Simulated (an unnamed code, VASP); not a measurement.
## One calculation of SiNi2, two programs

```xyz
12
Lattice="4.9900 0.0000 0.0000 0.0000 3.7200 0.0000 0.0000 0.0000 7.0300" Properties=species:S:1:pos:R:3 pbc="T T T"
Si    1.4271    2.7900    4.3164
Si    3.5629    0.9300    2.7136
Si    1.0679    0.9300    0.8014
Si    3.9221    2.7900    6.2286
Ni    4.7804    2.7900    1.4271
Ni    0.2096    0.9300    5.6029
Ni    2.7046    0.9300    4.9421
Ni    2.2854    2.7900    2.0879
Ni    4.1167    2.7900    3.9579
Ni    0.8732    0.9300    3.0721
Ni    3.3683    0.9300    0.4429
Ni    1.6218    2.7900    6.5871
```

Alike in both runs: task single point; functional PBE; dispersion D3(BJ); k mesh 4 × 6 × 4; occupations gaussian, width 0.1 eV; no spin polarisation.

|  | VASP | unnamed code |
| --- | --- | --- |
| version | VASP 6.6.1 | unnamed code |
| potentials or method | VASP PAW PBE potentials, release 64 (Si, Ni) | scalar-relativistic, plane waves, PAW |
| plane-wave cutoff (eV) | 600 | 420 |
| valence electrons in the cell | 96 | 160 |

VASP gave:

```
gap on the k mesh at the Fermi level (eV)                     : none
pressure (GPa)                                                : -4.0
traceless stress, the component that is largest in VASP (GPa) : -1.09
rms of the force components (eV/Å)                            : 0.143
```

Task: What did the unnamed code give for the same quantities?

Result: gap on the k mesh at the Fermi level (eV): none; pressure (GPa): -4.1; traceless stress, the component that is largest in VASP (GPa): -1.06; rms of the force components (eV/Å): 0.143.

Atom by atom the forces differ by 0.005 eV/Å (rms over components). A gap of «none» marks a metal or a gap that the smearing closes. VASP's potentials hold 96 valence electrons a cell and the unnamed code's 160, so a difference there can come from the potentials and not from the codes.

Time and hardware:

|  | VASP | unnamed code |
| --- | --- | --- |
| wall time | not given | 2.2 s |
| run on | 1 core | 8 threads |
| processor | virtual AMD Turin | Intel Xeon 6975P-C (Granite Rapids) |
| launch command | `mpirun -np 1 vasp_std > vasp.out` | `dft run input.yaml --threads 8 --pin off --max-ram 20480MiB --backend cpu --events-out ev --progress --plain --runs-dir out` |

Each time is that of a single run on a host shared with other jobs, which can slow it. A run may also have computed things that aren't shown. The unnamed code was a development build.
